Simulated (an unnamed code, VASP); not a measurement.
## Two plane-wave programs on Pt

```
Pt
1.0
    -1.57279    1.57279    1.57279
     1.57279   -1.57279    1.57279
     1.57279    1.57279   -1.57279
Pt
1
Direct
  0.00000 0.00000 0.00000
```

Alike in both runs: functional BLYP; dispersion D3(BJ); k mesh 13 × 13 × 13; no spin polarisation.

The unnamed code relaxed the structure, and its values are those at the end. VASP's run is a single point on that final structure, the one shown.

```csv
,VASP,unnamed code
version,VASP 6.6.1,unnamed code
potentials or method,"VASP PAW PBE potentials, release 64 (Pt), cutoff 500 eV","plane waves, PAW"
occupations,"fermi-dirac, width 0.1 eV",fermi-dirac
valence electrons in the cell,10,18
```

```tsv
	VASP	unnamed code	unnamed code less VASP
pressure (GPa)	1.4	0.0	-1.39
```

VASP's potentials were made for PBE, not for BLYP. VASP's potentials hold 10 valence electrons a cell and the unnamed code's 18, so a difference there can come from the potentials and not from the codes.

Spin-orbit coupling is off throughout.

Cost of the runs:

- unnamed code: 4.8 s of wall time on 1 thread of an Arm Neoverse V2.

Each time is that of a single run on a shared host, so it is rough. The unnamed code's time covers its whole relaxation, of 5 steps. The unnamed code was a development build.
